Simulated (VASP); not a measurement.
# Cd (Pm-3m) in VASP: a series of runs

Cd is run at these levels: PBE; tasks: single point.

Everything below comes from runs of VASP 6.6.1. Logs are shortened: lines on timing, memory, paths and dates and some standing lists are left out, and cuts for length are marked.

## (1) The cell of the first run

It takes space group Pm-3m (No. 221, cubic). The conventional cell has a = 2.994 Å, b = 2.994 Å, c = 2.994 Å, α = 90.00°, β = 90.00°, γ = 90.00°. Cd (site symmetry m-3m) has 6 Cd at 2.99 Å within 3.9 Å.

This isn't the form of Cd at room conditions, which is hcp.

## (2) Single point, PBE, non-collinear spin, zero start, spin-orbit coupling

Contents of INCAR:

```
SYSTEM = Cd
  PREC = Accurate
  ENCUT = 520
  EDIFF = 1E-7
  ISMEAR = -1
  SIGMA = 0.05
  LREAL = .False.
  LASPH = .True.
  NELM = 150
  ALGO = Normal
  ISIF = 2
  LWAVE = .False.
  LCHARG = .False.
  MAGMOM = 0 0 0
  LORBIT = 11
  LSORBIT = .True.
  GGA_COMPAT = .False.
  LORBMOM = .True.
  GGA = PE
  NBANDS = 23
```

Contents of KPOINTS:

```
Automatic mesh
0
Gamma
  14 14 14
  0 0 0
```

Contents of POSCAR:

```
Cd
1.0
    2.9935683382      0.0000000000      0.0000000000
    0.0000000000      2.9935683382      0.0000000000
    0.0000000000      0.0000000000      2.9935683382
Cd
1
Direct
    0.0000000000      0.0000000000      0.0000000000
```

Potentials or basis: VASP PAW PBE potentials, release 64 (Cd).

Command:

```sh
cat potpaw_PBE.64/Cd/POTCAR > POTCAR
mpirun -np 1 vasp_ncl > vasp.out
```

OUTCAR:

```text
SYSTEM = Cd
   PREC = Accurate
   ENCUT = 520
   EDIFF = 1E-7
   ISMEAR = -1
   LREAL = .False.
   LASPH = .True.
   NELM = 150
   ISIF = 2
   LORBIT = 11
   LSORBIT = .True.
   GGA = PE

 ion  position               nearest neighbor table
   1  0.000  0.000  0.000-

  LATTYP: Found a simple cubic cell.
 ALAT       =     2.9935683382

  Lattice vectors:

 A1 = (   2.9935683382,   0.0000000000,   0.0000000000)
 A2 = (   0.0000000000,   2.9935683382,   0.0000000000)
 A3 = (   0.0000000000,   0.0000000000,   2.9935683382)

Analysis of symmetry for initial positions (statically):
=====================================================================
 Subroutine PRICEL returns:
 Original cell was already a primitive cell.

 Routine SETGRP: Setting up the symmetry group for a
 simple cubic supercell.

 Subroutine GETGRP returns: Found 48 space group operations
 (whereof 48 operations were pure point group operations)
 out of a pool of 48 trial point group operations.

The static configuration has the point symmetry O_h .

Analysis of symmetry for dynamics (positions and initial velocities):
=====================================================================
 Subroutine PRICEL returns:
 Original cell was already a primitive cell.

 Routine SETGRP: Setting up the symmetry group for a
 simple cubic supercell.

 Subroutine GETGRP returns: Found 48 space group operations
 (whereof 48 operations were pure point group operations)
 out of a pool of 48 trial point group operations.

The dynamic configuration has the point symmetry O_h .

Analysis of structural, dynamic, and magnetic symmetry:
=====================================================================
 Subroutine PRICEL returns:
 Original cell was already a primitive cell.

 Routine SETGRP: Setting up the symmetry group for a
 simple cubic supercell.

 Subroutine GETGRP returns: Found 48 space group operations
 (whereof 48 operations were pure point group operations)
 out of a pool of 48 trial point group operations.

The overall configuration has the point symmetry O_h .

 Subroutine INISYM returns: Found 48 space group operations
 (whereof 48 operations are pure point group operations),
 and found     1 'primitive' translations

[... 140 lines left out ...]

  energy without entropy =       -0.64927421  energy(sigma->0) =       -0.65090448

 E-fermi :   1.4121     XC(G=0):  -9.8469

 val. band max:        1.3991518709   @ k =   0.5000   0.3571   0.2143
 cond. band min:       1.4588599242   @ k =   0.5000   0.2857   0.1429
 fundamental gap:      0.0597080533
 Fermi energy:         1.4121102209

 k-point     1 :       0.0000    0.0000    0.0000
  band No.  band energies     occupation
      1      -8.1061      1.00000
      2      -8.1061      1.00000
      3      -8.1061      1.00000
      4      -8.1061      1.00000
      5      -6.7678      1.00000
      6      -6.7678      1.00000
[... 613 lines left out ...]
     22      16.3800      0.00000
     23      20.5400      0.00000

 [... further k-points ...]
[... 5 lines left out ...]
  --------------------------------------------------------------------------------------
  -------------------------------------------------------------------------------------
  Total        0.0415696      0.0415696      0.0415696     -0.0000000     -0.0000000      0.0000000
  in kB        2.4826717      2.4826717      2.4826717     -0.0000000     -0.0000000      0.0000000
  external PRESSURE =       2.4826717 kB  Pullay stress =       0.0000000 kB

 VOLUME and BASIS-vectors are now :
 -----------------------------------------------------------------------------
  energy-cutoff  :      520.00
  volume of cell :       26.83
      direct lattice vectors                 reciprocal lattice vectors
     2.993568338  0.000000000  0.000000000     0.334049498  0.000000000  0.000000000
     0.000000000  2.993568338  0.000000000     0.000000000  0.334049498  0.000000000
     0.000000000  0.000000000  2.993568338     0.000000000  0.000000000  0.334049498

 POSITION                                       TOTAL-FORCE (eV/Angst)
 -----------------------------------------------------------------------------------
      0.00000      0.00000      0.00000         0.000000      0.000000      0.000000
 -----------------------------------------------------------------------------------
    total drift:                                0.000000      0.000000      0.000000

  FREE ENERGIE OF THE ION-ELECTRON SYSTEM (eV)
  ---------------------------------------------------
  free  energy   TOTEN  =        -0.6525347557 eV

  energy  without entropy=       -0.6492742117  energy(sigma->0) =       -0.65090448

 orbital moment (x)

 # of ion     p       d       tot
 ----------------------------------------
  1        -0.000   0.000   0.000
 ----------------------------------------
           -0.000   0.000   0.000

 orbital moment (y)

 # of ion     p       d       tot
 ----------------------------------------
  1         0.000   0.000   0.000
 ----------------------------------------
            0.000   0.000   0.000

 orbital moment (z)

 # of ion     p       d       tot
 ----------------------------------------
  1         0.000   0.000   0.000
 ----------------------------------------
            0.000   0.000   0.000

 Spin-Orbit-Coupling matrix elements

 Ion:    1  E_soc:     -0.0560212
 l=   1
     0.0000000    -0.0021602    -0.0021602
    -0.0021602     0.0000000    -0.0021602
    -0.0021602    -0.0021602     0.0000000
 l=   2
     0.0000000    -0.0014094     0.0000000    -0.0014094    -0.0057673
    -0.0014094     0.0000000    -0.0043255    -0.0014094    -0.0014418
     0.0000000    -0.0043255     0.0000000    -0.0043255     0.0000000
    -0.0014094    -0.0014094    -0.0043255     0.0000000    -0.0014418
    -0.0057673    -0.0014418     0.0000000    -0.0014418     0.0000000
 l=   3
     0.0000000     0.0000000     0.0000000     0.0000000     0.0000000     0.0000000     0.0000000
     0.0000000     0.0000000     0.0000000     0.0000000     0.0000000     0.0000000     0.0000000
     0.0000000     0.0000000     0.0000000     0.0000000     0.0000000     0.0000000     0.0000000
     0.0000000     0.0000000     0.0000000     0.0000000     0.0000000     0.0000000     0.0000000
     0.0000000     0.0000000     0.0000000     0.0000000     0.0000000     0.0000000     0.0000000
     0.0000000     0.0000000     0.0000000     0.0000000     0.0000000     0.0000000     0.0000000
     0.0000000     0.0000000     0.0000000     0.0000000     0.0000000     0.0000000     0.0000000

 total charge

# of ion       s       p       d       tot
------------------------------------------
    1        0.600   0.214   9.488  10.303

 magnetization (x)

# of ion       s       p       d       tot
------------------------------------------
    1        0.000   0.000   0.000   0.000

 magnetization (y)

# of ion       s       p       d       tot
------------------------------------------
    1       -0.000   0.000   0.000  -0.000

 magnetization (z)

# of ion       s       p       d       tot
------------------------------------------
    1       -0.000  -0.000   0.000  -0.000
```

stdout:

```text
POSCAR found type information on POSCAR Cd
 POSCAR found :  1 types and       1 ions
 scaLAPACK will be used
 LDA part: xc-table for (Slater+PW92), standard interpolation
 POSCAR, INCAR and KPOINTS ok, starting setup
 FFT: planning ... GRIDC
 FFT: planning ... GRID_SOFT
 FFT: planning ... GRID
 WAVECAR not read
 entering main loop
```

Run time: 55 s. Hardware: 1 thread of Intel Xeon Platinum 8488C (Sapphire Rapids), shared host; peak memory 0.26 GiB.

What came out:

| Quantity | Value |
| --- | --- |
| Free energy | -0.6525 eV |
| Pressure | 0.2 GPa |
| Net moment | 0.00 μB per cell |
| Valence electrons inside the program's atomic spheres | Cd 10.30 |

Moments on the atoms (μB; x, y, z):
```
Cd  0.00 0.00 0.00
```

## (3) Single point, PBE, non-collinear spin, zero start, spin-orbit coupling

Contents of INCAR:

```
PREC = Accurate ; ENCUT = 520
EDIFF = 1E-6 ; ISMEAR = -1
SIGMA = 0.05 ; LREAL = F
LASPH = T ; NELM = 150
ALGO = Normal ; ISIF = 2
LWAVE = F ; LCHARG = F
MAGMOM = 0 0 0 ; LORBIT = 11
LSORBIT = T ; GGA_COMPAT = F
LORBMOM = T ; GGA = PE
NBANDS = 23
```

Contents of KPOINTS:

```
Automatic mesh
0
Gamma
  14 14 14
```

POSCAR is that of step 2.

Potentials or basis: VASP PAW PBE potentials, release 64 (Cd).

Command:

```sh
cat potpaw_PBE.64/Cd/POTCAR > POTCAR
mpirun -np 1 vasp_ncl > vasp.out
```

It took 49 s on 1 thread of Intel Xeon Platinum 8488C (Sapphire Rapids), shared host; peak memory 0.26 GiB.

Results (log left out):

```yaml
Free_energy: -0.6525 eV
Pressure: 0.2 GPa
Net_moment: 0.00 μB per cell
Valence_electrons_inside_the_program's_atomic_spheres: Cd 10.30
```

Moments on the atoms (μB; x, y, z):
```
Cd  0.00 0.00 0.00
```
